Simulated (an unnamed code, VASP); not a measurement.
# Two plane-wave programs on AlIn3As4

```xyz
8
Lattice="4.2414 0.0000 0.0000 0.0000 4.2418 5.9965 0.0000 -4.2418 5.9965" Properties=species:S:1:pos:R:3 pbc="T T T"
Al    0.0000    0.0000    0.0016
In    2.1207   -2.1104    2.9998
In    2.1207    2.1104    2.9998
In    0.0000    0.0000    5.9867
As    2.1207    0.0000    1.3750
As    0.0000   -2.2126    4.5620
As    0.0000    2.2126    4.5620
As    2.1207    0.0000    7.4956
```

Alike in both runs: task single point; functional PBE; k mesh 6 × 4 × 4; occupations fermi-dirac, width 0.02 eV; no spin polarisation.

|  | VASP | unnamed code |
| --- | --- | --- |
| version | VASP 6.6.1 | unnamed code |
| potentials or method | VASP PAW PBE potentials, release 64 (Al, In_d, As) | plane waves, PAW |
| plane-wave cutoff (eV) | 500 | 420 |
| valence electrons in the cell | 62 | 102 |

The unnamed code gave:

```
pressure (GPa)                     : 2.0
rms of the force components (eV/Å) : 0.019
```

Problem. Estimate VASP's values.

Solution. Pressure (GPa): 2.1; rms of the force components (eV/Å): 0.018.

Atom by atom the forces differ by 0.001 eV/Å (rms over components). VASP's potentials hold 62 valence electrons a cell and the unnamed code's 102, so a difference there can come from the potentials and not from the codes.

Cost of the runs:

- unnamed code: 22 s of wall time on 4 threads of an Arm Neoverse V2, started by `dft run input.yaml --threads 4 --pin off --max-ram 6451MiB --backend cpu --events-out ev --progress --plain --runs-dir out`.

Each time is that of a single run on a host shared with other jobs, which can slow it. A run may also have computed things that aren't shown. The unnamed code was a development build.
